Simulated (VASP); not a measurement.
# Cu2O (Pn-3m) in VASP: single point with HF

Aim: the single point of Cu2O with HF.

Program: VASP 6.6.1. These are calculated values, not measurements. Logs are shortened: lines on timing, memory, paths and dates and some standing lists are left out, and cuts for length are marked.

## (1) The cell of the first run

The structure is cubic, space group Pn-3m (No. 224). Conventional cell: a = 4.246 Å, b = 4.246 Å, c = 4.246 Å, α = 90.00°, β = 90.00°, γ = 90.00°. Within 2.4 Å of Cu (site symmetry -3m) lie 2 O at 1.84 Å. Within 2.4 Å of O (site symmetry -43m) lie 4 Cu at 1.84 Å.

## (2) Single point, HF

The input, POSCAR:

```
Cu2O
1.0
    4.2460804562      0.0000000000      0.0000000000
    0.0000000000      4.2460804562      0.0000000000
    0.0000000000      0.0000000000      4.2460804562
Cu O
4 2
Direct
    0.2500000000      0.2500000000      0.2500000000
    0.2500000000      0.7500000000      0.7500000000
    0.7500000000      0.7500000000      0.2500000000
    0.7500000000      0.2500000000      0.7500000000
    0.0000000000      0.0000000000      0.0000000000
    0.5000000000      0.5000000000      0.5000000000
```

The input, INCAR.step1:

```
  PREC = Accurate
  ENCUT = 520
  EDIFF = 1E-5
  ISMEAR = 0
  SIGMA = 0.01
  LREAL = False
  LASPH = True
  NELM = 120
  ALGO = Normal
  ISIF = 2
  LWAVE = True
  LCHARG = False
  GGA = PE
  NBANDS = 37
  GGA_COMPAT = False
  KPAR = 4
```

The input, INCAR.step2:

```
  PREC = Accurate
  ENCUT = 520
  EDIFF = 1E-6
  ISMEAR = 0
  SIGMA = 0.01
  LREAL = False
  LASPH = True
  NELM = 120
  ALGO = Normal
  ISIF = 2
  LWAVE = False
  LCHARG = False
  GGA = PE
  LHFCALC = True
  AEXX = 1.0
  ALDAC = 0.0
  AGGAC = 0.0
  PRECFOCK = Normal
  ISTART = 1
  NBANDS = 37
  GGA_COMPAT = False
  KPAR = 4
```

The input, KPOINTS:

```
regular mesh
0
Gamma
  4 4 4
```

Potentials or basis: VASP PAW PBE potentials, release 64 (Cu, O).

Started as:

```bash
$ cat potpaw_PBE.64/Cu/POTCAR potpaw_PBE.64/O/POTCAR > POTCAR
$ cp INCAR.step1 INCAR
$ mpirun -np 4 vasp_std > vasp.out
$ cp INCAR.step2 INCAR
$ mpirun -np 4 vasp_std > vasp.out
```

OUTCAR:

```text
PREC = Accurate
   ENCUT = 520
   EDIFF = 1E-6
   ISMEAR = 0
   LREAL = False
   LASPH = True
   NELM = 120
   ISIF = 2
   GGA = PE
   LHFCALC = True
   AEXX = 1.0
   PRECFOCK = Normal
   ISTART = 1

 ion  position               nearest neighbor table
   1  0.250  0.250  0.250-   5 1.84   6 1.84
   2  0.250  0.750  0.750-   5 1.84   6 1.84
   3  0.750  0.750  0.250-   5 1.84   6 1.84
   4  0.750  0.250  0.750-   5 1.84   6 1.84
   5  0.000  0.000  0.000-   1 1.84   2 1.84   3 1.84   4 1.84
   6  0.500  0.500  0.500-   1 1.84   2 1.84   3 1.84   4 1.84

  LATTYP: Found a simple cubic cell.
 ALAT       =     4.2460804562

  Lattice vectors:

 A1 = (   4.2460804562,   0.0000000000,   0.0000000000)
 A2 = (   0.0000000000,   4.2460804562,   0.0000000000)
 A3 = (   0.0000000000,   0.0000000000,   4.2460804562)

Analysis of symmetry for initial positions (statically):
=====================================================================
 Subroutine PRICEL returns:
 Original cell was already a primitive cell.

 Routine SETGRP: Setting up the symmetry group for a
 simple cubic supercell.

 Subroutine GETGRP returns: Found 48 space group operations
 (whereof 24 operations were pure point group operations)
 out of a pool of 48 trial point group operations.

The static configuration has the point symmetry T_d .
 The point group associated with its full space group is O_h .

Analysis of symmetry for dynamics (positions and initial velocities):
=====================================================================
 Subroutine PRICEL returns:
 Original cell was already a primitive cell.

 Routine SETGRP: Setting up the symmetry group for a
 simple cubic supercell.

 Subroutine GETGRP returns: Found 48 space group operations
 (whereof 24 operations were pure point group operations)
 out of a pool of 48 trial point group operations.

The dynamic configuration has the point symmetry T_d .
 The point group associated with its full space group is O_h .

 Subroutine INISYM returns: Found 48 space group operations
 (whereof 24 operations are pure point group operations),
 and found     1 'primitive' translations

----------------------------------------------------------------------------------------

                                     Primitive cell

  volume of cell :      76.5534

  direct lattice vectors                    reciprocal lattice vectors
     4.246080456  0.000000000  0.000000000     0.235511317  0.000000000  0.000000000
     0.000000000  4.246080456  0.000000000     0.000000000  0.235511317  0.000000000
     0.000000000  0.000000000  4.246080456     0.000000000  0.000000000  0.235511317

  length of vectors
     4.246080456  4.246080456  4.246080456     0.235511317  0.235511317  0.235511317

  position of ions in fractional coordinates (direct lattice)
     0.250000000  0.250000000  0.250000000
     0.250000000  0.750000000  0.750000000
     0.750000000  0.750000000  0.250000000
     0.750000000  0.250000000  0.750000000
     0.000000000  0.000000000  0.000000000
     0.500000000  0.500000000  0.500000000

  ion indices of the primitive-cell ions
   primitive index   ion index
                 1           1
                 2           2
                 3           3
                 4           4
                 5           5
                 6           6

----------------------------------------------------------------------------------------

 KPOINTS: regular mesh

Automatic generation of k-mesh.
 Grid dimensions read from file:
 generate k-points for:    4    4    4

 Generating k-lattice:

  Cartesian coordinates                     Fractional coordinates (reciprocal lattice)
     0.058877829  0.000000000  0.000000000     0.250000000  0.000000000  0.000000000
     0.000000000  0.058877829  0.000000000     0.000000000  0.250000000  0.000000000
     0.000000000  0.000000000  0.058877829     0.000000000  0.000000000  0.250000000

  Length of vectors
     0.058877829  0.058877829  0.058877829

  Shift w.r.t. Gamma in fractional coordinates (k-lattice)
     0.000000000  0.000000000  0.000000000

 Subroutine IBZKPT returns following result:
 ===========================================

 Found     10 irreducible k-points:

 Following reciprocal coordinates:
            Coordinates               Weight
  0.000000  0.000000  0.000000      1.000000
  0.250000  0.000000  0.000000      6.000000
  0.500000  0.000000  0.000000      3.000000
  0.250000  0.250000  0.000000     12.000000
  0.500000  0.250000  0.000000     12.000000
  0.500000  0.500000  0.000000      3.000000
  0.250000  0.250000  0.250000      8.000000
  0.500000  0.250000  0.250000     12.000000
  0.500000  0.500000  0.250000      6.000000
  0.500000  0.500000  0.500000      1.000000
   k-points           NKPTS =     10   k-points in BZ     NKDIM =     64   number of bands    NBANDS=     37
   number of dos      NEDOS =    301   number of ions     NIONS =      6
   total plane-waves  NPLWV =  32768
   dimension x,y,z NGX =    32 NGY =   32 NGZ =   32
   dimension x,y,z NGXF=    64 NGYF=   64 NGZF=   64
   ions per type =               4   2
   NGX,Y,Z   is equivalent  to a cutoff of  12.53, 12.53, 12.53 a.u.
   NGXF,Y,Z  is equivalent  to a cutoff of  25.06, 25.06, 25.06 a.u.
 SYSTEM =  unknown system
   PREC   = accura    normal or accurate (medium, high low for compatibility)
   ISTART =      1    job   : 0-new  1-cont  2-samecut
   ICHARG =      0    charge: 1-file 2-atom 10-const
   ISPIN  =      1    spin polarized calculation?
   LNONCOLLINEAR =      F non collinear calculations
   LSORBIT =      F    spin-orbit coupling
   LASPH  =      T    aspherical Exc in radial PAW
   ENCUT  =  520.0 eV  38.22 Ry    6.18 a.u.   7.89  7.89  7.89*2*pi/ulx,y,z
   NELM   =    120;   NELMIN=  2; NELMDL=  0     # of ELM steps
   EDIFF  = 0.1E-05   stopping-criterion for ELM
   LREAL  =      F    real-space projection
   EDIFFG = 0.1E-04   stopping-criterion for IOM
   NSW    =      0    number of steps for IOM
   IBRION =     -1    ionic relax: 0-MD 1-quasi-New 2-CG
   NFREE  =      0    steps in history (QN), initial steepest desc. (CG)
   ISIF   =      2    stress and relaxation
   ISYM   =      3    0-nonsym 1-usesym 2-fastsym
   POTIM  = 0.5000    time-step for ionic-motion
   TEBEG  =    0.0;   TEEND  =   0.0 temperature during run
   PSTRESS=    0.0 pullay stress
   NELECT =      56.0000    total number of electrons
   NUPDOWN=      -1.0000    fix difference up-down
   EMIN   =  10.00;   EMAX   =-10.00  energy-range for DOS
   EFERMI =   0.00;   METHOD = LEGACY
   ISMEAR =     0;   SIGMA  =   0.01  broadening in eV -4-tet -1-fermi 0-gaus
   EFERMI_NEDOS =   21; number of points for ismear=-14 and -15
   IALGO  =     38    algorithm
   IMIX   =      1    mixing-type and parameters
     AMIX     =   0.40;   BMIX     =  1.00
     AMIX_MAG =   1.60;   BMIX_MAG =  1.00
  volume/ion in A,a.u.               =      12.76        86.10
  Fermi-wavevector in a.u.,A,eV,Ry     =   1.475081  2.787499 29.604438  2.175865
  Thomas-Fermi vector in A             =   2.589774
   LORBIT       =      0    0 simple, 1 ext, 2 COOP (PROOUT), +10 PAW based schemes
   GGA     = PE    functional components
   LHFCALC =     T    Hartree Fock is set to
   PRECFOCK=normal    Normal, Fast or Accurate (Low or Medium for compatibility)
   ENCUT4O =  -1.0   cutoff for four orbital integrals eV
   NKREDX  =     1    reduce k-point grid by
   NKREDY  =     1    reduce k-point grid by
   NKREDZ  =     1    reduce k-point grid by
   AEXX    =    1.0000 exact exchange contribution
   HFSCREEN=    0.0000 screening length (either q_TF or 0.3 A-1)
   HFSCREENC=   0.0000 screening length for correlation (either q_TF or 0.3 A-1)
   ENCUTFOCK=  -1.0 apply spherical cutoff to Coloumb kernel
   IVDW    =     0    specifies the selected vdW correction
   LEPSILON=     F    determine dielectric tensor
   LRPA    =     F    only Hartree local field effects (RPA)
 non-spin polarized calculation
 Gauss-broadening in eV      SIGMA  =   0.01
  energy-cutoff  :      520.00
  volume of cell :       76.55
 maximum number of plane-waves:      2103
 NGX is ok and might be reduce to    32

 number of electron      56.0000122 magnetization

 Free energy of the ion-electron system (eV)
  ---------------------------------------------------
  ext. energy  EPLUGINS =         0.00000000
  ---------------------------------------------------
  free energy    TOTEN  =       -50.29563919 eV

  energy without entropy =      -50.29563919  energy(sigma->0) =      -50.29563919

 E-fermi :   0.0987     XC(G=0):   0.0000

 val. band max:        0.0026602623   @ k =   0.0000   0.0000   0.0000
 cond. band min:      10.5019659763   @ k =   0.0000   0.0000   0.0000
 fundamental gap:     10.4993057140
 Fermi energy:         0.0987153404

 k-point     1 :       0.0000    0.0000    0.0000
  band No.  band energies     occupation
      1     -25.9208      2.00000
      2     -25.0275      2.00000
      3      -8.8506      2.00000
      4      -8.8506      2.00000
      5      -8.8506      2.00000
      6      -6.0389      2.00000
[... 29 lines left out ...]
     36      20.3213      0.00000
     37      20.3213      0.00000

 k-point     2 :       0.2500    0.0000    0.0000
  band No.  band energies     occupation
      1     -25.7892      2.00000
      2     -25.1575      2.00000
      3      -8.5350      2.00000
      4      -8.5350      2.00000
      5      -8.5294      2.00000
      6      -6.6033      2.00000
[... 29 lines left out ...]
     36      20.0569      0.00000
     37      20.0569      0.00000
[... 278 lines left out ...]
     36      21.9780      0.00000
     37      22.9331      0.00000

 k-point    10 :       0.5000    0.5000    0.5000
  band No.  band energies     occupation
      1     -25.7220      2.00000
      2     -25.1266      2.00000
      3      -8.5529      2.00000
      4      -8.5529      2.00000
      5      -8.5529      2.00000
      6      -5.9780      2.00000
[... 29 lines left out ...]
     36      20.6965      0.00000
     37      25.9281      0.00000

------------------------ aborting loop because EDIFF is reached ----------------------------------------

  FORCE on cell =-STRESS in cart. coord.  units (eV):
  Direction    XX          YY          ZZ          XY          YZ          ZX
  --------------------------------------------------------------------------------------
  -------------------------------------------------------------------------------------
  Total        7.4341447      7.4341447      7.4341447      0.0000000      0.0000000      0.0000000
  in kB      155.5882988    155.5882988    155.5882988      0.0000000      0.0000000      0.0000000
  external PRESSURE =     155.5882988 kB  Pullay stress =       0.0000000 kB

 VOLUME and BASIS-vectors are now :
 -----------------------------------------------------------------------------
  energy-cutoff  :      520.00
  volume of cell :       76.55
      direct lattice vectors                 reciprocal lattice vectors
     4.246080456  0.000000000  0.000000000     0.235511317  0.000000000  0.000000000
     0.000000000  4.246080456  0.000000000     0.000000000  0.235511317  0.000000000
     0.000000000  0.000000000  4.246080456     0.000000000  0.000000000  0.235511317

 POSITION                                       TOTAL-FORCE (eV/Angst)
 -----------------------------------------------------------------------------------
      1.06152      1.06152      1.06152         0.000000     -0.000000      0.000000
      1.06152      3.18456      3.18456        -0.000000      0.000000     -0.000000
      3.18456      3.18456      1.06152        -0.000000      0.000000     -0.000000
      3.18456      1.06152      3.18456         0.000000      0.000000     -0.000000
      0.00000      0.00000      0.00000         0.000000     -0.000000      0.000000
      2.12304      2.12304      2.12304         0.000000     -0.000000      0.000000
 -----------------------------------------------------------------------------------
    total drift:                               -0.000000     -0.000001      0.000000

  FREE ENERGIE OF THE ION-ELECTRON SYSTEM (eV)
  ---------------------------------------------------
  free  energy   TOTEN  =       -50.2956391900 eV

  energy  without entropy=      -50.2956391900  energy(sigma->0) =      -50.29563919
```

Run time: 41 min. Hardware: 4 MPI ranks of AMD EPYC 7R13 (Zen 3), shared host; peak memory 0.2 GiB.

Results:

- Free energy: -50.2956 eV
- Pressure: 15.6 GPa
- Band gap on the k mesh: 10.50 eV

Levels at points of the mesh, in eV from the valence-band top:
| k point | band 26 | band 27 | band 28 | band 29 | band 30 | band 31 |
| --- | --- | --- | --- | --- | --- | --- |
| (0.00, 0.00, 0.00) | 0.00 | 0.00 | 0.00 | 10.50 | 10.50 | 10.65 |
| (0.50, 0.00, 0.00) | -2.81 | -0.20 | -0.20 | 12.55 | 12.55 | 13.98 |
| (0.50, 0.50, 0.00) | -2.79 | -0.76 | -0.76 | 11.94 | 11.94 | 14.25 |
| (0.50, 0.50, 0.50) | -1.14 | -1.14 | -0.98 | 12.12 | 12.12 | 12.12 |

Caveat: the cell stands under pressure; the PAW data sets were made with another functional, which shifts forces and pressure a little.
